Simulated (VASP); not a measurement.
# Bi3SbO3 (R-3m) in VASP: single point with PBE

Aim: the single point of Bi3SbO3 with PBE.

All numbers are computed with VASP 6.6.1; they aren't measurements. Logs are shortened: lines on timing, memory, paths and dates and some standing lists are left out, and cuts for length are marked.

### 1 The cell of the first run

The structure is trigonal, space group R-3m (No. 166). The conventional cell has a = 5.651 Å, b = 5.651 Å, c = 15.670 Å, α = 90.00°, β = 90.00°, γ = 120.00°. Sb (site symmetry -3m) has 6 O at 3.08 Å and 14 Bi at 3.45 to 4.18 Å within 4.2 Å. Bi (site symmetry 3m) has 3 O at 2.21 Å within 2.9 Å. Within 3.8 Å of Bi (site symmetry -3m) lie 6 O at 2.83 Å and 8 Bi at 3.59 to 3.73 Å. O (site symmetry 2/m) has 4 Bi at 2.21 to 2.83 Å and 4 O at 2.83 Å within 2.9 Å.

The cell was generated, and may not be a known phase.

### 2 Single point, PBE

File INCAR:

```
ALGO = Normal
EDIFF = 1E-6
ENCUT = 600
GGA = PE
GGA_COMPAT = False
ISIF = 2
ISMEAR = 0
LASPH = True
LCHARG = False
LREAL = False
LWAVE = False
NBANDS = 43
NELM = 120
PREC = Accurate
SIGMA = 0.15
```

File KPOINTS:

```
k-points
0
Gamma
  3 3 3
```

File POSCAR:

```
Bi3SbO3
1.0
    2.8255798298      1.6313492754      5.2231841536
   -2.8255798298      1.6313492754      5.2231841536
    0.0000000000     -3.2626985507      5.2231841536
Sb Bi O
1 3 3
Direct
    0.0000000000      0.0000000000      0.0000000000
    0.7382640672      0.7382640672      0.7382640672
    0.2617359328      0.2617359328      0.2617359328
    0.5000000000      0.5000000000      0.5000000000
    0.0000000000      0.0000000000      0.5000000000
    0.5000000000      0.0000000000      0.0000000000
    0.0000000000      0.5000000000      0.0000000000
```

Potentials or basis: VASP PAW PBE potentials, release 64 (Sb, Bi_d, O).

On the command line:

```
cat potpaw_PBE.64/Sb/POTCAR potpaw_PBE.64/Bi_d/POTCAR potpaw_PBE.64/O/POTCAR > POTCAR
mpirun -np 1 vasp_std > vasp.out
```

OUTCAR:

```text
EDIFF = 1E-6
   ENCUT = 600
   GGA = PE
   ISIF = 2
   ISMEAR = 0
   LASPH = True
   LREAL = False
   NELM = 120
   PREC = Accurate

 ion  position               nearest neighbor table
   1  0.000  0.000  0.000-   2 3.45   2 3.45   3 3.45   3 3.45   2 3.45   3 3.45
   2  0.738  0.738  0.738-   6 2.21   7 2.21   5 2.21   1 3.45   1 3.45   1 3.45   4 3.59   4 3.59
                             4 3.59   4 3.73
   3  0.262  0.262  0.262-   6 2.21   7 2.21   5 2.21   1 3.45   1 3.45   1 3.45   4 3.59   4 3.59
                             4 3.59   4 3.73
   4  0.500  0.500  0.500-   5 2.83   5 2.83   6 2.83   6 2.83   7 2.83   7 2.83   3 3.59   2 3.59
                             2 3.59   3 3.59   3 3.59   2 3.59   3 3.73   2 3.73
   5  0.000  0.000  0.500-   2 2.21   3 2.21   4 2.83   4 2.83
   6  0.500  0.000  0.000-   2 2.21   3 2.21   4 2.83   4 2.83
   7  0.000  0.500  0.000-   2 2.21   3 2.21   4 2.83   4 2.83

  LATTYP: Found a trigonal (rhomboedric) cell.
 ALAT       =     6.1584782646
 COS(alpha) =     0.5789842594

  Lattice vectors:

 A1 = (   2.8255798298,   1.6313492754,   5.2231841536)
 A2 = (  -2.8255798298,   1.6313492754,   5.2231841536)
 A3 = (   0.0000000000,  -3.2626985507,   5.2231841536)

Analysis of symmetry for initial positions (statically):
=====================================================================
 Subroutine PRICEL returns:
 Original cell was already a primitive cell.

 Routine SETGRP: Setting up the symmetry group for a
 trigonal (rhombohedral) supercell.

 Subroutine GETGRP returns: Found 12 space group operations
 (whereof 12 operations were pure point group operations)
 out of a pool of 12 trial point group operations.

The static configuration has the point symmetry D_3d.

Analysis of symmetry for dynamics (positions and initial velocities):
=====================================================================
 Subroutine PRICEL returns:
 Original cell was already a primitive cell.

 Routine SETGRP: Setting up the symmetry group for a
 trigonal (rhombohedral) supercell.

 Subroutine GETGRP returns: Found 12 space group operations
 (whereof 12 operations were pure point group operations)
 out of a pool of 12 trial point group operations.

The dynamic configuration has the point symmetry D_3d.

 Subroutine INISYM returns: Found 12 space group operations
 (whereof 12 operations are pure point group operations),
 and found     1 'primitive' translations

----------------------------------------------------------------------------------------

                                     Primitive cell

  volume of cell :     144.4578

  direct lattice vectors                    reciprocal lattice vectors
     2.825579830  1.631349275  5.223184154     0.176954831  0.102164919  0.063818032
    -2.825579830  1.631349275  5.223184154    -0.176954831  0.102164919  0.063818032
     0.000000000 -3.262698551  5.223184154     0.000000000 -0.204329838  0.063818032

  length of vectors
     6.158478265  6.158478265  6.158478265     0.214064065  0.214064065  0.214064065

  position of ions in fractional coordinates (direct lattice)
     0.000000000  0.000000000  0.000000000
     0.738264067  0.738264067  0.738264067
     0.261735933  0.261735933  0.261735933
     0.500000000  0.500000000  0.500000000
     1.000000000  1.000000000  0.500000000
     0.500000000  0.000000000  0.000000000
     0.000000000  0.500000000  0.000000000

  ion indices of the primitive-cell ions
   primitive index   ion index
                 1           1
                 2           2
                 3           3
                 4           4
                 5           5
                 6           6
                 7           7

----------------------------------------------------------------------------------------

 KPOINTS: k-points

Automatic generation of k-mesh.
 Grid dimensions read from file:
 generate k-points for:    3    3    3

 Generating k-lattice:

  Cartesian coordinates                     Fractional coordinates (reciprocal lattice)
     0.058984944  0.034054973  0.021272677     0.333333333 -0.000000000  0.000000000
    -0.058984944  0.034054973  0.021272677    -0.000000000  0.333333333  0.000000000
     0.000000000 -0.068109946  0.021272677    -0.000000000 -0.000000000  0.333333333

  Length of vectors
     0.071354688  0.071354688  0.071354688

  Shift w.r.t. Gamma in fractional coordinates (k-lattice)
     0.000000000  0.000000000  0.000000000

 Subroutine IBZKPT returns following result:
 ===========================================

 Found      6 irreducible k-points:

 Following reciprocal coordinates:
            Coordinates               Weight
  0.000000  0.000000  0.000000      1.000000
  0.333333 -0.000000 -0.000000      6.000000
  0.333333  0.333333 -0.000000      6.000000
 -0.333333  0.333333  0.000000      6.000000
  0.333333  0.333333  0.333333      2.000000
 -0.333333  0.333333  0.333333      6.000000
   k-points           NKPTS =      6   k-points in BZ     NKDIM =      6   number of bands    NBANDS=     43
   number of dos      NEDOS =    301   number of ions     NIONS =      7
   total plane-waves  NPLWV = 125000
   dimension x,y,z NGX =    50 NGY =   50 NGZ =   50
   dimension x,y,z NGXF=   100 NGYF=  100 NGZF=  100
   ions per type =               1   3   3
   NGX,Y,Z   is equivalent  to a cutoff of  13.50, 13.50, 13.50 a.u.
   NGXF,Y,Z  is equivalent  to a cutoff of  26.99, 26.99, 26.99 a.u.
 SYSTEM =  unknown system
   PREC   = accura    normal or accurate (medium, high low for compatibility)
   ISTART =      0    job   : 0-new  1-cont  2-samecut
   ICHARG =      2    charge: 1-file 2-atom 10-const
   ISPIN  =      1    spin polarized calculation?
   LNONCOLLINEAR =      F non collinear calculations
   LSORBIT =      F    spin-orbit coupling
   LASPH  =      T    aspherical Exc in radial PAW
   ENCUT  =  600.0 eV  44.10 Ry    6.64 a.u.  12.30 12.30 12.30*2*pi/ulx,y,z
   NELM   =    120;   NELMIN=  2; NELMDL= -5     # of ELM steps
   EDIFF  = 0.1E-05   stopping-criterion for ELM
   LREAL  =      F    real-space projection
   EDIFFG = 0.1E-04   stopping-criterion for IOM
   NSW    =      0    number of steps for IOM
   IBRION =     -1    ionic relax: 0-MD 1-quasi-New 2-CG
   NFREE  =      0    steps in history (QN), initial steepest desc. (CG)
   ISIF   =      2    stress and relaxation
   ISYM   =      2    0-nonsym 1-usesym 2-fastsym
   POTIM  = 0.5000    time-step for ionic-motion
   TEBEG  =    0.0;   TEEND  =   0.0 temperature during run
   PSTRESS=    0.0 pullay stress
   NELECT =      68.0000    total number of electrons
   NUPDOWN=      -1.0000    fix difference up-down
   EMIN   =  10.00;   EMAX   =-10.00  energy-range for DOS
   EFERMI =   0.00;   METHOD = LEGACY
   ISMEAR =     0;   SIGMA  =   0.15  broadening in eV -4-tet -1-fermi 0-gaus
   EFERMI_NEDOS =   21; number of points for ismear=-14 and -15
   IALGO  =     38    algorithm
   IMIX   =      4    mixing-type and parameters
     AMIX     =   0.40;   BMIX     =  1.00
     AMIX_MAG =   1.60;   BMIX_MAG =  1.00
  volume/ion in A,a.u.               =      20.64       139.26
  Fermi-wavevector in a.u.,A,eV,Ry     =   1.273496  2.406558 22.065805  1.621791
  Thomas-Fermi vector in A             =   2.406316
   LORBIT       =      0    0 simple, 1 ext, 2 COOP (PROOUT), +10 PAW based schemes
   GGA     = PE    functional components
   LHFCALC =     F    Hartree Fock is set to
   AEXX    =    0.0000 exact exchange contribution
   IVDW    =     0    specifies the selected vdW correction
   LEPSILON=     F    determine dielectric tensor
   LRPA    =     F    only Hartree local field effects (RPA)
 non-spin polarized calculation
 Gauss-broadening in eV      SIGMA  =   0.15
  energy-cutoff  :      600.00
  volume of cell :      144.46
 maximum number of plane-waves:      4845
 NGX is ok and might be reduce to    50

 number of electron      68.0000007 magnetization

 Free energy of the ion-electron system (eV)
  ---------------------------------------------------
  ext. energy  EPLUGINS =         0.00000000
  ---------------------------------------------------
  free energy    TOTEN  =       -33.07942557 eV

  energy without entropy =      -33.04979901  energy(sigma->0) =      -33.06461229

 E-fermi :   7.1808     XC(G=0): -10.3490

 val. band max:        7.1098067108   @ k =   0.3333   0.3333  -0.0000
 cond. band min:       7.3748622566   @ k =  -0.3333   0.3333   0.0000
 fundamental gap:      0.2650555458
 Fermi energy:         7.1807950218

 k-point     1 :       0.0000    0.0000    0.0000
  band No.  band energies     occupation
      1     -16.4802      2.00000
      2     -16.4802      2.00000
      3     -16.2562      2.00000
      4     -16.2562      2.00000
      5     -16.2189      2.00000
      6     -16.2189      2.00000
[... 35 lines left out ...]
     42      12.8023      0.00000
     43      13.1456      0.00000

 k-point     2 :       0.3333   -0.0000   -0.0000
  band No.  band energies     occupation
      1     -16.4684      2.00000
      2     -16.4633      2.00000
      3     -16.2447      2.00000
      4     -16.2428      2.00000
      5     -16.2242      2.00000
      6     -16.2099      2.00000
[... 35 lines left out ...]
     42      11.4000      0.00000
     43      12.8347      0.00000

 k-point     3 :       0.3333    0.3333   -0.0000
  band No.  band energies     occupation
      1     -16.4685      2.00000
      2     -16.4635      2.00000
      3     -16.2575      2.00000
      4     -16.2354      2.00000
      5     -16.2311      2.00000
      6     -16.2091      2.00000
[... 35 lines left out ...]
     42      11.2637      0.00000
     43      12.5885      0.00000

 k-point     4 :      -0.3333    0.3333    0.0000
  band No.  band energies     occupation
      1     -16.4592      2.00000
      2     -16.4587      2.00000
      3     -16.2559      2.00000
      4     -16.2340      2.00000
      5     -16.2311      2.00000
      6     -16.1961      2.00000
[... 35 lines left out ...]
     42      11.6730      0.00000
     43      12.4838      0.00000

 k-point     5 :       0.3333    0.3333    0.3333
  band No.  band energies     occupation
      1     -16.4794      2.00000
      2     -16.4794      2.00000
      3     -16.2437      2.00000
      4     -16.2437      2.00000
      5     -16.2164      2.00000
      6     -16.2164      2.00000
[... 35 lines left out ...]
     42      11.2141      0.00000
     43      12.1738      0.00000

 k-point     6 :      -0.3333    0.3333    0.3333
  band No.  band energies     occupation
      1     -16.4688      2.00000
      2     -16.4634      2.00000
      3     -16.2368      2.00000
      4     -16.2362      2.00000
      5     -16.2340      2.00000
      6     -16.2190      2.00000
[... 35 lines left out ...]
     42      11.7632      0.00000
     43      13.1228      0.00000

------------------------ aborting loop because EDIFF is reached ----------------------------------------

  FORCE on cell =-STRESS in cart. coord.  units (eV):
  Direction    XX          YY          ZZ          XY          YZ          ZX
  --------------------------------------------------------------------------------------
  -------------------------------------------------------------------------------------
  Total       -0.1389176     -0.1389176     -0.1612662      0.0000000     -0.0000000      0.0000000
  in kB       -1.5407309     -1.5407309     -1.7885988      0.0000000     -0.0000000      0.0000000
  external PRESSURE =      -1.6233535 kB  Pullay stress =       0.0000000 kB

 VOLUME and BASIS-vectors are now :
 -----------------------------------------------------------------------------
  energy-cutoff  :      600.00
  volume of cell :      144.46
      direct lattice vectors                 reciprocal lattice vectors
     2.825579830  1.631349275  5.223184154     0.176954831  0.102164919  0.063818032
    -2.825579830  1.631349275  5.223184154    -0.176954831  0.102164919  0.063818032
     0.000000000 -3.262698551  5.223184154     0.000000000 -0.204329838  0.063818032

 POSITION                                       TOTAL-FORCE (eV/Angst)
 -----------------------------------------------------------------------------------
      0.00000      0.00000      0.00000        -0.000000     -0.000000     -0.000000
      0.00000      0.00000     11.56827        -0.000000     -0.000000     -0.049878
      0.00000      0.00000      4.10128        -0.000000      0.000000      0.049878
      0.00000      0.00000      7.83478        -0.000000     -0.000000      0.000000
      0.00000     -1.63135      2.61159        -0.000000     -0.000000     -0.000000
      1.41279      0.81567      2.61159        -0.000000      0.000000     -0.000000
     -1.41279      0.81567      2.61159         0.000000     -0.000000     -0.000000
 -----------------------------------------------------------------------------------
    total drift:                               -0.000000      0.000000     -0.000000

  FREE ENERGIE OF THE ION-ELECTRON SYSTEM (eV)
  ---------------------------------------------------
  free  energy   TOTEN  =       -33.0794255653 eV

  energy  without entropy=      -33.0497990093  energy(sigma->0) =      -33.06461229
```

It took 78 s on 1 thread of Intel Xeon (Emerald Rapids), shared host; peak memory 0.36 GiB.

Results:

| Quantity | Value |
| --- | --- |
| Free energy | -33.0794 eV |
| Pressure | -0.2 GPa |
| Largest force | 0.050 eV/Å |
| Band gap on the k mesh | zero (bands 34 and 35 overlap by 0.26 eV) |

Forces in eV/Å, atoms in the order of the input:
```
Sb   0.000  0.000  0.000
Bi   0.000  0.000 -0.050
Bi   0.000  0.000  0.050
Bi   0.000  0.000  0.000
O    0.000  0.000  0.000
O    0.000  0.000  0.000
O    0.000  0.000  0.000
```

Levels at points of the mesh, in eV from the Fermi level:
```csv
k point,band 31,band 32,band 33,band 34,band 35,band 36,band 37,band 38
"(0.00, 0.00, 0.00)",-2.06,-0.98,-0.98,-0.37,-0.33,-0.33,1.27,2.07
```

Caveat: the k points lie up to 0.45 Å⁻¹ apart; spin-orbit coupling is left out, which moves the levels of the heavy elements.

The gap in the log of VASP goes by the Fermi energy; the results here count the filled bands.